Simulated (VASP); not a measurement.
# Ti (Im-3m) in VASP: a series of runs

Runs on Ti. Level: r2SCANh. Tasks: single point.

Program: VASP 6.6.1. These are calculated values, not measurements. Logs are shortened: lines on timing, memory, paths and dates and some standing lists are left out, and cuts for length are marked.

## (1) The cell of the first run

Symmetry: Im-3m, No. 229, cubic system. Conventional cell: a = 3.215 Å, b = 3.215 Å, c = 3.215 Å, α = 90.00°, β = 90.00°, γ = 90.00°. Ti (site symmetry m-3m) has 14 Ti at 2.78 to 3.22 Å within 3.7 Å.

This isn't the form of Ti at room conditions, which is hcp.

## (2) Single point, r2SCANh

Input file POSCAR:

```
Ti
1.0
   -1.6075008044      1.6075008044      1.6075008044
    1.6075008044     -1.6075008044      1.6075008044
    1.6075008044      1.6075008044     -1.6075008044
Ti
1
Direct
    0.0000000000      0.0000000000      0.0000000000
```

Input file INCAR.step1:

```
ALGO     = Normal         # electronic algorithm
EDIFF    = 1E-5           # SCF threshold, eV
ENCUT    = 520            # plane-wave cutoff, eV
GGA      = PE             # functional
ISIF     = 2              # what is computed and relaxed
ISMEAR   = -1             # smearing method
LASPH    = T              # aspherical terms in the spheres
LREAL    = F              # projectors in reciprocal space
LWAVE    = T              # write WAVECAR
NBANDS   = 12             # bands
NELM     = 60             # most SCF steps
PREC     = Accurate       # precision mode
SIGMA    = 0.05           # smearing width, eV
```

Input file INCAR.step2:

```
AEXX     = 0.1            # exact-exchange fraction
ALGO     = Normal         # electronic algorithm
EDIFF    = 1E-6           # SCF threshold, eV
ENCUT    = 520            # plane-wave cutoff, eV
ISIF     = 2              # what is computed and relaxed
ISMEAR   = -1             # smearing method
ISTART   = 1            
LASPH    = T              # aspherical terms in the spheres
LCHARG   = T              # write CHGCAR
LELF     = T              # ELF
LHFCALC  = T              # exact exchange
LMIXTAU  = T            
LREAL    = F              # projectors in reciprocal space
LVHAR    = T            
LWAVE    = F              # write WAVECAR
METAGGA  = R2SCAN         # meta-GGA
NBANDS   = 12             # bands
NELM     = 60             # most SCF steps
PREC     = Accurate       # precision mode
PRECFOCK = Normal       
SIGMA    = 0.05           # smearing width, eV
```

Input file KPOINTS:

```
k-points
0
Gamma
  6 6 6
```

Potentials or basis: VASP PAW PBE potentials, release 64 (Ti_sv).

On the command line:

```
$ cat potpaw_PBE.64/Ti_sv/POTCAR > POTCAR
$ cp INCAR.step1 INCAR
$ mpirun -np 1 vasp_std > vasp.out
$ cp INCAR.step2 INCAR
$ mpirun -np 1 vasp_std > vasp.out
```

OUTCAR:

```text
AEXX = 0.1
   EDIFF = 1E-6
   ENCUT = 520
   ISIF = 2
   ISMEAR = -1
   ISTART = 1
   LASPH = T
   LHFCALC = T
   LREAL = F
   METAGGA = R2SCAN
   NELM = 60
   PREC = Accurate
   PRECFOCK = Normal

 ion  position               nearest neighbor table
   1  0.000  0.000  0.000-

  LATTYP: Found a body centered cubic cell.
 ALAT       =     3.2150016088

  Lattice vectors:

 A1 = (  -1.6075008044,   1.6075008044,   1.6075008044)
 A2 = (   1.6075008044,  -1.6075008044,   1.6075008044)
 A3 = (   1.6075008044,   1.6075008044,  -1.6075008044)

Analysis of symmetry for initial positions (statically):
=====================================================================
 Subroutine PRICEL returns:
 Original cell was already a primitive cell.

 Routine SETGRP: Setting up the symmetry group for a
 body centered cubic supercell.

 Subroutine GETGRP returns: Found 48 space group operations
 (whereof 48 operations were pure point group operations)
 out of a pool of 48 trial point group operations.

The static configuration has the point symmetry O_h .

Analysis of symmetry for dynamics (positions and initial velocities):
=====================================================================
 Subroutine PRICEL returns:
 Original cell was already a primitive cell.

 Routine SETGRP: Setting up the symmetry group for a
 body centered cubic supercell.

 Subroutine GETGRP returns: Found 48 space group operations
 (whereof 48 operations were pure point group operations)
 out of a pool of 48 trial point group operations.

The dynamic configuration has the point symmetry O_h .

 Subroutine INISYM returns: Found 48 space group operations
 (whereof 48 operations are pure point group operations),
 and found     1 'primitive' translations

----------------------------------------------------------------------------------------

                                     Primitive cell

  volume of cell :      16.6155

  direct lattice vectors                    reciprocal lattice vectors
    -1.607500804  1.607500804  1.607500804     0.000000000  0.311041835  0.311041835
     1.607500804 -1.607500804  1.607500804     0.311041835  0.000000000  0.311041835
     1.607500804  1.607500804 -1.607500804     0.311041835  0.311041835  0.000000000

  length of vectors
     2.784273066  2.784273066  2.784273066     0.439879582  0.439879582  0.439879582

  position of ions in fractional coordinates (direct lattice)
     0.000000000  0.000000000  0.000000000

[... 81 lines left out ...]
   ISMEAR =    -1;   SIGMA  =   0.05  broadening in eV -4-tet -1-fermi 0-gaus
   EFERMI_NEDOS =   21; number of points for ismear=-14 and -15
   IALGO  =     38    algorithm
   IMIX   =      1    mixing-type and parameters
     AMIX     =   0.40;   BMIX     =  1.00
     AMIX_MAG =   1.60;   BMIX_MAG =  1.00
  volume/ion in A,a.u.               =      16.62       112.13
  Fermi-wavevector in a.u.,A,eV,Ry     =   1.468805  2.775638 29.353035  2.157387
  Thomas-Fermi vector in A             =   2.584258
   LORBIT       =      0    0 simple, 1 ext, 2 COOP (PROOUT), +10 PAW based schemes
   METAGGA = R2SCAN    functional components
   LHFCALC =     T    Hartree Fock is set to
   PRECFOCK=normal    Normal, Fast or Accurate (Low or Medium for compatibility)
   ENCUT4O =  -1.0   cutoff for four orbital integrals eV
   NKREDX  =     1    reduce k-point grid by
   NKREDY  =     1    reduce k-point grid by
   NKREDZ  =     1    reduce k-point grid by
   AEXX    =    0.1000 exact exchange contribution
   HFSCREEN=    0.0000 screening length (either q_TF or 0.3 A-1)
   HFSCREENC=   0.0000 screening length for correlation (either q_TF or 0.3 A-1)
   ENCUTFOCK=  -1.0 apply spherical cutoff to Coloumb kernel
   IVDW    =     0    specifies the selected vdW correction
   LEPSILON=     F    determine dielectric tensor
   LRPA    =     F    only Hartree local field effects (RPA)
 non-spin polarized calculation
  energy-cutoff  :      520.00
  volume of cell :       16.62
 maximum number of plane-waves:       468
 NGX is ok and might be reduce to    24

 number of electron      11.9999999 magnetization

 Free energy of the ion-electron system (eV)
  ---------------------------------------------------
  ext. energy  EPLUGINS =         0.00000000
  ---------------------------------------------------
  free energy    TOTEN  =       -13.31692132 eV

  energy without entropy =      -13.29997362  energy(sigma->0) =      -13.30844747

 E-fermi :   8.6144     XC(G=0): -11.5124

 val. band max:        8.6050693038   @ k =   0.3333   0.1667   0.0000
 cond. band min:       8.7623353481   @ k =   0.3333   0.0000   0.0000
 fundamental gap:      0.1572660443
 Fermi energy:         8.6143625455

 k-point     1 :       0.0000    0.0000    0.0000
  band No.  band energies     occupation
      1     -52.1460      2.00000
      2     -26.3523      2.00000
      3     -26.3523      2.00000
      4     -26.3523      2.00000
      5       1.5625      2.00000
      6      10.1584      0.00000
      7      10.1584      0.00000
      8      10.1584      0.00000
      9      12.0158      0.00000
     10      12.0158      0.00000
     11      27.4437      0.00000
     12      27.4437      0.00000
[... 211 lines left out ...]
 k-point    16 :       0.5000    0.5000    0.5000
  band No.  band energies     occupation
      1     -51.8683      2.00000
      2     -26.8941      2.00000
      3     -26.8941      2.00000
      4     -26.8941      2.00000
      5       5.7281      2.00000
      6       5.7281      2.00000
      7      13.3926      0.00000
      8      13.3926      0.00000
      9      13.3926      0.00000
     10      18.0553      0.00000
     11      18.0554      0.00000
     12      18.0554      0.00000

------------------------ aborting loop because EDIFF is reached ----------------------------------------

  FORCE on cell =-STRESS in cart. coord.  units (eV):
  Direction    XX          YY          ZZ          XY          YZ          ZX
  --------------------------------------------------------------------------------------
  -------------------------------------------------------------------------------------
  Total        0.6476054      0.6476054      0.6476054      0.0000000      0.0000000     -0.0000000
  in kB       62.4464096     62.4464096     62.4464096      0.0000000      0.0000000     -0.0000000
  external PRESSURE =      62.4464096 kB  Pullay stress =       0.0000000 kB

 VOLUME and BASIS-vectors are now :
 -----------------------------------------------------------------------------
  energy-cutoff  :      520.00
  volume of cell :       16.62
      direct lattice vectors                 reciprocal lattice vectors
    -1.607500804  1.607500804  1.607500804     0.000000000  0.311041835  0.311041835
     1.607500804 -1.607500804  1.607500804     0.311041835  0.000000000  0.311041835
     1.607500804  1.607500804 -1.607500804     0.311041835  0.311041835  0.000000000

 POSITION                                       TOTAL-FORCE (eV/Angst)
 -----------------------------------------------------------------------------------
      0.00000      0.00000      0.00000         0.000000      0.000000      0.000000
 -----------------------------------------------------------------------------------
    total drift:                               -0.000000      0.000000      0.000000

  FREE ENERGIE OF THE ION-ELECTRON SYSTEM (eV)
  ---------------------------------------------------
  free  energy   TOTEN  =       -13.3169213167 eV

  energy  without entropy=      -13.2999736169  energy(sigma->0) =      -13.30844747
```

OUTCAR.step1:

```text
EDIFF = 1E-5
   ENCUT = 520
   GGA = PE
   ISIF = 2
   ISMEAR = -1
   LASPH = T
[... 444 lines left out ...]

 POSITION                                       TOTAL-FORCE (eV/Angst)
 -----------------------------------------------------------------------------------
      0.00000      0.00000      0.00000         0.000000      0.000000      0.000000
 -----------------------------------------------------------------------------------
    total drift:                                0.000000      0.000000      0.000000

  FREE ENERGIE OF THE ION-ELECTRON SYSTEM (eV)
  ---------------------------------------------------
  free  energy   TOTEN  =        -7.7086345212 eV

  energy  without entropy=       -7.6898711958  energy(sigma->0) =       -7.69925286
```

It took 12 min on 1 thread of Intel Xeon Platinum 8259CL at 2.50GHz (Skylake/Cascade Lake), shared host; peak memory 0.15 GiB.

What came out:

```
Free energy            : -13.3169 eV
Pressure               : 6.2 GPa
Band gap on the k mesh : zero (bands 6 and 7 overlap by 2.49 eV)
```

Levels at points of the mesh, in eV from the Fermi level:
```
           k point  band 4  band 5  band 6  band 7  band 8  band 9
(0.00, 0.00, 0.00)  -34.97   -7.05    1.54    1.54    1.54    3.40
(0.50, 0.00, 0.00)  -34.97   -3.10   -0.51    1.11    3.42    3.75
(0.50, 0.50, 0.50)  -35.51   -2.89   -2.89    4.78    4.78    4.78
```

Caveat: the k points lie up to 0.46 Å⁻¹ apart, too coarse for converged energies and pressures of a metal; the PAW data sets were made with another functional, which shifts forces and pressure a little.

## (3) Single point, r2SCANh

This run uses another cell than the first one, of 16.97 Å³/atom.

Input file POSCAR:

```
Ti
1.0
   -1.6188216056      1.6188216056      1.6188216056
    1.6188216056     -1.6188216056      1.6188216056
    1.6188216056      1.6188216056     -1.6188216056
Ti
1
Direct
    0.0000000000      0.0000000000      0.0000000000
```

Input file INCAR.step1:

```
SYSTEM = Ti
  ALGO = Normal
  EDIFF = 1E-5
  ENCUT = 520
  GGA = PE
  ISIF = 2
  ISMEAR = -1
  LASPH = .True.
  LREAL = .False.
  LWAVE = .True.
  NBANDS = 12
  NELM = 100
  PREC = Accurate
  SIGMA = 0.05
```

Input file INCAR.step2:

```
SYSTEM = Ti
  AEXX = 0.1
  ALGO = Normal
  EDIFF = 1E-6
  ENCUT = 520
  ISIF = 2
  ISMEAR = -1
  ISTART = 1
  LASPH = .True.
  LCHARG = .True.
  LELF = .True.
  LHFCALC = .True.
  LMIXTAU = .True.
  LREAL = .False.
  LVHAR = .True.
  LWAVE = .False.
  METAGGA = R2SCAN
  NBANDS = 12
  NELM = 100
  PREC = Accurate
  PRECFOCK = Normal
  SIGMA = 0.05
```

Input file KPOINTS:

```
k-points
0
Gamma
  6 6 6
  0 0 0
```

Potentials or basis: VASP PAW PBE potentials, release 64 (Ti_sv).

On the command line:

```
$ cat potpaw_PBE.64/Ti_sv/POTCAR > POTCAR
$ cp INCAR.step1 INCAR
$ mpirun -np 1 vasp_std > vasp.out
$ cp INCAR.step2 INCAR
$ mpirun -np 1 vasp_std > vasp.out
```

Wall time 11 min (1 thread of Intel Xeon Platinum 8259CL at 2.50GHz (Skylake/Cascade Lake), shared host); peak memory 0.15 GiB.

It converged, with:

```
Free energy            : -13.3276 eV
Pressure               : 3.3 GPa
Band gap on the k mesh : zero (bands 6 and 7 overlap by 2.46 eV)
```

Levels at points of the mesh, in eV from the Fermi level:
| k point | band 2 | band 3 | band 4 | band 5 | band 6 | band 7 | band 8 | band 9 | band 10 | band 11 |
| --- | --- | --- | --- | --- | --- | --- | --- | --- | --- | --- |
| (0.00, 0.00, 0.00) | -35.03 | -35.03 | -35.03 | -6.99 | 1.54 | 1.54 | 1.54 | 3.34 | 3.34 | 18.69 |
| (0.50, 0.00, 0.00) | -35.79 | -35.26 | -35.03 | -3.03 | -0.46 | 1.05 | 3.36 | 3.68 | 5.05 | 9.87 |
| (0.50, 0.50, 0.50) | -35.54 | -35.54 | -35.54 | -2.79 | -2.79 | 4.68 | 4.68 | 4.68 | 9.26 | 9.26 |

Caveat: the k points lie up to 0.46 Å⁻¹ apart, too coarse for converged energies and pressures of a metal; the PAW data sets were made with another functional, which shifts forces and pressure a little.

## (4) Single point, r2SCANh

This run uses another cell than the first one, of 17.32 Å³/atom.

Input file POSCAR:

```
Ti
1.0
   -1.6299862453      1.6299862453      1.6299862453
    1.6299862453     -1.6299862453      1.6299862453
    1.6299862453      1.6299862453     -1.6299862453
Ti
1
Direct
    0.0000000000      0.0000000000      0.0000000000
```

Input file INCAR.step1:

```
SYSTEM = Ti
PREC     = Accurate       ! precision mode
ENCUT    = 520            ! plane-wave cutoff, eV
EDIFF    = 1E-5           ! SCF threshold, eV
ISMEAR   = -1             ! smearing method
SIGMA    = 0.05           ! smearing width, eV
LREAL    = .False.        ! projectors in reciprocal space
LASPH    = .True.         ! aspherical terms in the spheres
NELM     = 80             ! most SCF steps
ALGO     = Normal         ! electronic algorithm
ISIF     = 2              ! what is computed and relaxed
LWAVE    = .True.         ! write WAVECAR
NBANDS   = 12             ! bands
GGA      = PE             ! functional
```

Input file INCAR.step2:

```
SYSTEM = Ti
PREC     = Accurate       ! precision mode
ENCUT    = 520            ! plane-wave cutoff, eV
EDIFF    = 1E-7           ! SCF threshold, eV
ISMEAR   = -1             ! smearing method
SIGMA    = 0.05           ! smearing width, eV
LREAL    = .False.        ! projectors in reciprocal space
LASPH    = .True.         ! aspherical terms in the spheres
NELM     = 80             ! most SCF steps
ALGO     = Normal         ! electronic algorithm
ISIF     = 2              ! what is computed and relaxed
LWAVE    = .False.        ! write WAVECAR
LCHARG   = .True.         ! write CHGCAR
METAGGA  = R2SCAN         ! meta-GGA
LHFCALC  = .True.         ! exact exchange
AEXX     = 0.1            ! exact-exchange fraction
LMIXTAU  = .True.       
PRECFOCK = Normal       
LELF     = .True.         ! ELF
LVHAR    = .True.       
NBANDS   = 12             ! bands
ISTART   = 1
```

Input file KPOINTS:

```
regular mesh
0
Gamma
  6 6 6
  0 0 0
```

On the command line:

```
$ cat potpaw_PBE.64/Ti_sv/POTCAR > POTCAR
$ cp INCAR.step1 INCAR
$ mpirun -np 1 vasp_std > vasp.out
$ cp INCAR.step2 INCAR
$ mpirun -np 1 vasp_std > vasp.out
```

Wall time 11 min (1 thread of Intel Xeon Platinum 8259CL at 2.50GHz (Skylake/Cascade Lake), shared host); peak memory 0.15 GiB.

The run converged. Its results:

```yaml
Free_energy: -13.3321 eV
Pressure: 0.6 GPa
Band_gap_on_the_k_mesh: zero (bands 6 and 7 overlap by 2.44 eV)
```

Levels at points of the mesh, in eV from the Fermi level:
```csv
k point,band 3,band 4,band 5,band 6,band 7,band 8,band 9,band 10
"(0.00, 0.00, 0.00)",-35.09,-35.09,-6.94,1.53,1.53,1.53,3.29,3.29
"(0.50, 0.00, 0.00)",-35.30,-35.09,-2.96,-0.43,0.99,3.30,3.61,4.94
"(0.50, 0.50, 0.50)",-35.56,-35.56,-2.70,-2.70,4.58,4.58,4.58,9.09
```

Caveat: the k points lie up to 0.45 Å⁻¹ apart, too coarse for converged energies and pressures of a metal; the PAW data sets were made with another functional, which shifts forces and pressure a little.

## (5) Summary

```csv
cell,gap on the mesh (eV),pressure (GPa)
"a = 2.784 Å, angles 109.5°, 1 atom",none,6.2
"a = 2.804 Å, angles 109.5°, 1 atom",none,3.3
"a = 2.823 Å, angles 109.5°, 1 atom",none,0.6
```

Alike in all rows: task single point; level r2SCANh; potentials or basis VASP PAW PBE potentials, release 64 (Ti_sv); no spin polarisation; k mesh 6 × 6 × 6; cutoff (eV) 520; smearing fermi-dirac 0.05 eV.

Caveats: all runs use coarse meshes; the PAW data sets were made with another functional, which shifts forces and pressure a little.

Absolute energies hang on the potentials; compare differences alone.

The gap in the log of VASP goes by the Fermi energy; the results here count the filled bands.